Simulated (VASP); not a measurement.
# GaP (F-43m) in VASP: a series of runs

The runs below take GaP through single point, relaxation of cell and atoms, with r2SCAN.

Program: VASP 6.6.1. These are calculated values, not measurements. Logs are shortened: lines on timing, memory, paths and dates and some standing lists are left out, and cuts for length are marked.

**1. The cell of the first run**

It takes space group F-43m (No. 216, cubic). Conventional cell: a = 5.452 Å, b = 5.452 Å, c = 5.452 Å, α = 90.00°, β = 90.00°, γ = 90.00°. Within 3.1 Å of Ga (site symmetry -43m) lie 4 P at 2.36 Å. Within 3.1 Å of P (site symmetry -43m) lie 4 Ga at 2.36 Å.

**2. Single point, r2SCAN**

The input, POSCAR:

```
GaP
1.0
    0.0000000000      2.7258124900      2.7258124900
    2.7258124900      0.0000000000      2.7258124900
    2.7258124900      2.7258124900      0.0000000000
Ga P
1 1
Direct
    0.0000000000      0.0000000000      0.0000000000
    0.7500000000      0.7500000000      0.7500000000
```

The input, INCAR.step1:

```
  ALGO = Normal
  EDIFF = 1E-4
  ENCUT = 520
  GGA = PE
  ISMEAR = 0
  LASPH = T
  LCHARG = F
  LREAL = F
  LWAVE = T
  NBANDS = 16
  NELM = 60
  PREC = Accurate
  SIGMA = 0.02
```

The input, INCAR.step2:

```
  ALGO = Normal
  EDIFF = 1E-6
  ENCUT = 520
  ISIF = 2
  ISMEAR = 0
  ISTART = 1
  LASPH = T
  LCHARG = F
  LMIXTAU = T
  LREAL = F
  LWAVE = F
  METAGGA = R2SCAN
  NBANDS = 16
  NELM = 60
  PREC = Accurate
  SIGMA = 0.02
```

The input, KPOINTS:

```
k-points
0
Gamma
  8 8 8
```

Potentials or basis: VASP PAW PBE potentials, release 64 (Ga_d, P).

Run with:

```console
$ cat potpaw_PBE.64/Ga_d/POTCAR potpaw_PBE.64/P/POTCAR > POTCAR
$ cp INCAR.step1 INCAR
$ mpirun -np 1 vasp_std > vasp.out
$ cp INCAR.step2 INCAR
$ mpirun -np 1 vasp_std > vasp.out
```

OUTCAR:

```text
EDIFF = 1E-6
   ENCUT = 520
   ISIF = 2
   ISMEAR = 0
   ISTART = 1
   LASPH = T
   LREAL = F
   METAGGA = R2SCAN
   NELM = 60
   PREC = Accurate

 ion  position               nearest neighbor table
   1  0.000  0.000  0.000-   2 2.36   2 2.36   2 2.36   2 2.36
   2  0.750  0.750  0.750-   1 2.36   1 2.36   1 2.36   1 2.36

  LATTYP: Found a face centered cubic cell.
 ALAT       =     5.4516249800

  Lattice vectors:

 A1 = (   0.0000000000,   2.7258124900,   2.7258124900)
 A2 = (   2.7258124900,   0.0000000000,   2.7258124900)
 A3 = (   2.7258124900,   2.7258124900,   0.0000000000)

Analysis of symmetry for initial positions (statically):
=====================================================================
 Subroutine PRICEL returns:
 Original cell was already a primitive cell.

 Routine SETGRP: Setting up the symmetry group for a
 face centered cubic supercell.

 Subroutine GETGRP returns: Found 24 space group operations
 (whereof 24 operations were pure point group operations)
 out of a pool of 48 trial point group operations.

The static configuration has the point symmetry T_d .

Analysis of symmetry for dynamics (positions and initial velocities):
=====================================================================
 Subroutine PRICEL returns:
 Original cell was already a primitive cell.

 Routine SETGRP: Setting up the symmetry group for a
 face centered cubic supercell.

 Subroutine GETGRP returns: Found 24 space group operations
 (whereof 24 operations were pure point group operations)
 out of a pool of 48 trial point group operations.

The dynamic configuration has the point symmetry T_d .

 Subroutine INISYM returns: Found 24 space group operations
 (whereof 24 operations are pure point group operations),
 and found     1 'primitive' translations

----------------------------------------------------------------------------------------

                                     Primitive cell

  volume of cell :      40.5059

  direct lattice vectors                    reciprocal lattice vectors
     0.000000000  2.725812490  2.725812490    -0.183431546  0.183431546  0.183431546
     2.725812490  0.000000000  2.725812490     0.183431546 -0.183431546  0.183431546
     2.725812490  2.725812490  0.000000000     0.183431546  0.183431546 -0.183431546

  length of vectors
     3.854880992  3.854880992  3.854880992     0.317712758  0.317712758  0.317712758

  position of ions in fractional coordinates (direct lattice)
     0.000000000  0.000000000  0.000000000
     0.750000000  0.750000000  0.750000000

  ion indices of the primitive-cell ions
   primitive index   ion index
                 1           1
                 2           2

----------------------------------------------------------------------------------------

 KPOINTS: k-points

Automatic generation of k-mesh.
 Grid dimensions read from file:
 generate k-points for:    8    8    8

 Generating k-lattice:

  Cartesian coordinates                     Fractional coordinates (reciprocal lattice)
    -0.022928943  0.022928943  0.022928943     0.125000000  0.000000000  0.000000000
     0.022928943 -0.022928943  0.022928943     0.000000000  0.125000000  0.000000000
     0.022928943  0.022928943 -0.022928943     0.000000000  0.000000000  0.125000000

  Length of vectors
     0.039714095  0.039714095  0.039714095

  Shift w.r.t. Gamma in fractional coordinates (k-lattice)
     0.000000000  0.000000000  0.000000000

 Subroutine IBZKPT returns following result:
 ===========================================

 Found     29 irreducible k-points:

 Following reciprocal coordinates:
            Coordinates               Weight
  0.000000  0.000000  0.000000      1.000000
  0.125000  0.000000  0.000000      8.000000
  0.250000  0.000000  0.000000      8.000000
  0.375000  0.000000  0.000000      8.000000
  0.500000  0.000000  0.000000      4.000000
  0.125000  0.125000  0.000000      6.000000
[... 16 lines left out ...]
  0.500000  0.250000  0.125000     48.000000
 -0.375000  0.250000  0.125000     24.000000
 [... further k-points ...]
   k-points           NKPTS =     29   k-points in BZ     NKDIM =     29   number of bands    NBANDS=     16
   number of dos      NEDOS =    301   number of ions     NIONS =      2
   total plane-waves  NPLWV =  27000
   dimension x,y,z NGX =    30 NGY =   30 NGZ =   30
   dimension x,y,z NGXF=    60 NGYF=   60 NGZF=   60
   ions per type =               1   1
   NGX,Y,Z   is equivalent  to a cutoff of  12.94, 12.94, 12.94 a.u.
   NGXF,Y,Z  is equivalent  to a cutoff of  25.88, 25.88, 25.88 a.u.
 SYSTEM =  unknown system
   PREC   = accura    normal or accurate (medium, high low for compatibility)
   ISTART =      1    job   : 0-new  1-cont  2-samecut
   ICHARG =      0    charge: 1-file 2-atom 10-const
   ISPIN  =      1    spin polarized calculation?
   LNONCOLLINEAR =      F non collinear calculations
   LSORBIT =      F    spin-orbit coupling
   LASPH  =      T    aspherical Exc in radial PAW
   ENCUT  =  520.0 eV  38.22 Ry    6.18 a.u.   7.17  7.17  7.17*2*pi/ulx,y,z
   NELM   =     60;   NELMIN=  2; NELMDL=  0     # of ELM steps
   EDIFF  = 0.1E-05   stopping-criterion for ELM
   LREAL  =      F    real-space projection
   EDIFFG = 0.1E-04   stopping-criterion for IOM
   NSW    =      0    number of steps for IOM
   IBRION =     -1    ionic relax: 0-MD 1-quasi-New 2-CG
   NFREE  =      0    steps in history (QN), initial steepest desc. (CG)
   ISIF   =      2    stress and relaxation
   ISYM   =      2    0-nonsym 1-usesym 2-fastsym
   POTIM  = 0.5000    time-step for ionic-motion
   TEBEG  =    0.0;   TEEND  =   0.0 temperature during run
   PSTRESS=    0.0 pullay stress
   NELECT =      18.0000    total number of electrons
   NUPDOWN=      -1.0000    fix difference up-down
   EMIN   =  10.00;   EMAX   =-10.00  energy-range for DOS
   EFERMI =   0.00;   METHOD = LEGACY
   ISMEAR =     0;   SIGMA  =   0.02  broadening in eV -4-tet -1-fermi 0-gaus
   EFERMI_NEDOS =   21; number of points for ismear=-14 and -15
   IALGO  =     38    algorithm
   IMIX   =      4    mixing-type and parameters
     AMIX     =   0.40;   BMIX     =  1.00
     AMIX_MAG =   1.60;   BMIX_MAG =  1.00
  volume/ion in A,a.u.               =      20.25       136.67
  Fermi-wavevector in a.u.,A,eV,Ry     =   1.249280  2.360796 21.234610  1.560700
  Thomas-Fermi vector in A             =   2.383328
   LORBIT       =      0    0 simple, 1 ext, 2 COOP (PROOUT), +10 PAW based schemes
   METAGGA = R2SCAN    functional components
   LHFCALC =     F    Hartree Fock is set to
   AEXX    =    0.0000 exact exchange contribution
   IVDW    =     0    specifies the selected vdW correction
   LEPSILON=     F    determine dielectric tensor
   LRPA    =     F    only Hartree local field effects (RPA)
 non-spin polarized calculation
 Gauss-broadening in eV      SIGMA  =   0.02
  energy-cutoff  :      520.00
  volume of cell :       40.51
 maximum number of plane-waves:      1106
 NGX is ok and might be reduce to    30
   NGX = 15   NGY = 15   NGZ = 15

 number of electron      17.9999989 magnetization

 Free energy of the ion-electron system (eV)
  ---------------------------------------------------
  ext. energy  EPLUGINS =         0.00000000
  ---------------------------------------------------
  free energy    TOTEN  =       -21.46307819 eV

  energy without entropy =      -21.46307819  energy(sigma->0) =      -21.46307819

 E-fermi :   4.5550     XC(G=0): -10.5459

 val. band max:        4.4557171153   @ k =   0.0000   0.0000   0.0000
 cond. band min:       6.3588929061   @ k =   0.3750   0.3750   0.0000
 fundamental gap:      1.9031757908
 Fermi energy:         4.5550357139

 k-point     1 :       0.0000    0.0000    0.0000
  band No.  band energies     occupation
      1     -10.5325      2.00000
      2     -10.5325      2.00000
      3     -10.5325      2.00000
      4     -10.4190      2.00000
      5     -10.4190      2.00000
      6      -8.5610      2.00000
[... 8 lines left out ...]
     15      14.7282      0.00000
     16      14.7282      0.00000

 k-point     2 :       0.1250    0.0000    0.0000
  band No.  band energies     occupation
      1     -10.5487      2.00000
      2     -10.5275      2.00000
      3     -10.5275      2.00000
      4     -10.4190      2.00000
      5     -10.4190      2.00000
      6      -8.3477      2.00000
[... 8 lines left out ...]
     15      14.1018      0.00000
     16      14.8265      0.00000

 k-point     3 :       0.2500    0.0000    0.0000
  band No.  band energies     occupation
      1     -10.5833      2.00000
      2     -10.5166      2.00000
      3     -10.5166      2.00000
      4     -10.4177      2.00000
      5     -10.4177      2.00000
      6      -7.7457      2.00000
[... 8 lines left out ...]
     15      13.9275      0.00000
     16      15.0142      0.00000

 k-point     4 :       0.3750    0.0000    0.0000
  band No.  band energies     occupation
      1     -10.6135      2.00000
      2     -10.5080      2.00000
      3     -10.5080      2.00000
      4     -10.4140      2.00000
      5     -10.4140      2.00000
      6      -6.9107      2.00000
[... 8 lines left out ...]
     15      15.1976      0.00000
     16      15.1976      0.00000
[... 324 lines left out ...]
 k-point    22 :       0.3750    0.2500    0.1250
  band No.  band energies     occupation
      1     -10.6090      2.00000
      2     -10.5036      2.00000
      3     -10.4994      2.00000
      4     -10.4303      2.00000
      5     -10.4094      2.00000
      6      -7.2355      2.00000
[... 8 lines left out ...]
     15      16.2101      0.00000
     16      17.6283      0.00000

 k-point    23 :       0.5000    0.2500    0.1250
  band No.  band energies     occupation
      1     -10.6264      2.00000
      2     -10.4989      2.00000
      3     -10.4896      2.00000
      4     -10.4282      2.00000
      5     -10.4096      2.00000
      6      -6.4504      2.00000
[... 8 lines left out ...]
     15      16.6838      0.00000
     16      17.9968      0.00000

 k-point    24 :      -0.3750    0.2500    0.1250
  band No.  band energies     occupation
      1     -10.6328      2.00000
      2     -10.4979      2.00000
      3     -10.4860      2.00000
      4     -10.4245      2.00000
      5     -10.4113      2.00000
      6      -5.9791      2.00000
[... 8 lines left out ...]
     15      17.1222      0.00000
     16      17.7028      0.00000

 [... further k-points ...]
[... 5 lines left out ...]
  --------------------------------------------------------------------------------------
  -------------------------------------------------------------------------------------
  Total       -0.0169819     -0.0169819     -0.0169819      0.0000000      0.0000000      0.0000000
  in kB       -0.6717041     -0.6717041     -0.6717041      0.0000000      0.0000000      0.0000000
  external PRESSURE =      -0.6717041 kB  Pullay stress =       0.0000000 kB

 VOLUME and BASIS-vectors are now :
 -----------------------------------------------------------------------------
  energy-cutoff  :      520.00
  volume of cell :       40.51
      direct lattice vectors                 reciprocal lattice vectors
     0.000000000  2.725812490  2.725812490    -0.183431546  0.183431546  0.183431546
     2.725812490  0.000000000  2.725812490     0.183431546 -0.183431546  0.183431546
     2.725812490  2.725812490  0.000000000     0.183431546  0.183431546 -0.183431546

 POSITION                                       TOTAL-FORCE (eV/Angst)
 -----------------------------------------------------------------------------------
      0.00000      0.00000      0.00000         0.000000     -0.000000     -0.000000
      4.08872      4.08872      4.08872        -0.000000      0.000000      0.000000
 -----------------------------------------------------------------------------------
    total drift:                               -0.000010     -0.000010     -0.000010

  FREE ENERGIE OF THE ION-ELECTRON SYSTEM (eV)
  ---------------------------------------------------
  free  energy   TOTEN  =       -21.4630781901 eV

  energy  without entropy=      -21.4630781901  energy(sigma->0) =      -21.46307819
```

Wall time 58 s (1 thread of Intel Xeon Platinum 8488C (Sapphire Rapids), shared host); peak memory 0.17 GiB.

What came out:

- Free energy: -21.4631 eV
- Pressure: -0.1 GPa
- Band gap on the k mesh: 1.90 eV, indirect (least direct gap 2.34 eV)

Caveat: the PAW data sets were made with another functional, which shifts forces and pressure a little.

**3. Relaxation of cell and atoms, r2SCAN**

POSCAR is that of step 2.

The input, INCAR.step1:

```
  ALGO = Normal
  EDIFF = 1E-4
  ENCUT = 600
  GGA = PE
  ISMEAR = 0
  LASPH = T
  LCHARG = F
  LREAL = F
  LWAVE = T
  NELM = 80
  PREC = Accurate
  SIGMA = 0.02
```

The input, INCAR.step2:

```
  ALGO = Normal
  EDIFF = 1E-6
  EDIFFG = -0.005
  ENCUT = 600
  IBRION = 2
  ISIF = 3
  ISMEAR = 0
  ISTART = 1
  LASPH = T
  LCHARG = F
  LMIXTAU = T
  LREAL = F
  LWAVE = F
  METAGGA = R2SCAN
  NELM = 80
  NSW = 100
  PREC = Accurate
  SIGMA = 0.02
```

KPOINTS is that of step 2.

Potentials or basis: VASP PAW PBE potentials, release 64 (Ga_d, P).

Run with:

```console
$ cat potpaw_PBE.64/Ga_d/POTCAR potpaw_PBE.64/P/POTCAR > POTCAR
$ cp INCAR.step1 INCAR
$ mpirun -np 1 vasp_std > vasp.out
$ cp INCAR.step2 INCAR
$ mpirun -np 1 vasp_std > vasp.out
```

Run time: 73 s. Hardware: 1 thread of Intel Xeon Platinum 8488C (Sapphire Rapids), shared host; peak memory 0.19 GiB.

Results (log left out):

```yaml
Free_energy: -21.4642 eV
Relaxed_volume: 20.23 Å³/atom
Relaxed_cell: a = 3.853 Å, b = 3.853 Å, c = 3.853 Å, α = 60.00°, β = 60.00°, γ = 60.00°
Space_group_after_relaxing_to_0.05_Å: F-43m (No. 216)
Energy_gained_by_relaxing: 0.0 meV/atom
Ionic_steps: 3
Pressure_after_relaxing: 0.0 GPa
Band_gap_on_the_k_mesh: 1.90 eV, indirect (least direct gap 2.35 eV)
```

Final structure:
```xyz
2
Lattice="0.0000 2.7248 2.7248 2.7248 0.0000 2.7248 2.7248 2.7248 0.0000" Properties=species:S:1:pos:R:3 pbc="T T T"
Ga    0.0000    0.0000    0.0000
P     4.0871    4.0871    4.0871
```

Levels at points of the mesh, in eV from the valence-band top:
| k point | band 6 | band 7 | band 8 | band 9 | band 10 | band 11 | band 12 | band 13 |
| --- | --- | --- | --- | --- | --- | --- | --- | --- |
| (0.00, 0.00, 0.00) | -13.03 | 0.00 | 0.00 | 0.00 | 2.35 | 4.19 | 4.19 | 4.19 |
| (0.50, 0.00, 0.00) | -10.86 | -6.85 | -1.17 | -1.17 | 2.04 | 5.06 | 5.06 | 8.83 |
| (0.50, 0.50, 0.00) | -9.93 | -6.96 | -2.80 | -2.80 | 1.91 | 2.10 | 11.36 | 11.36 |

Caveat: the PAW data sets were made with another functional, which shifts forces and pressure a little. r2SCAN opens gaps a little over a GGA but as a rule still falls short of measured ones.
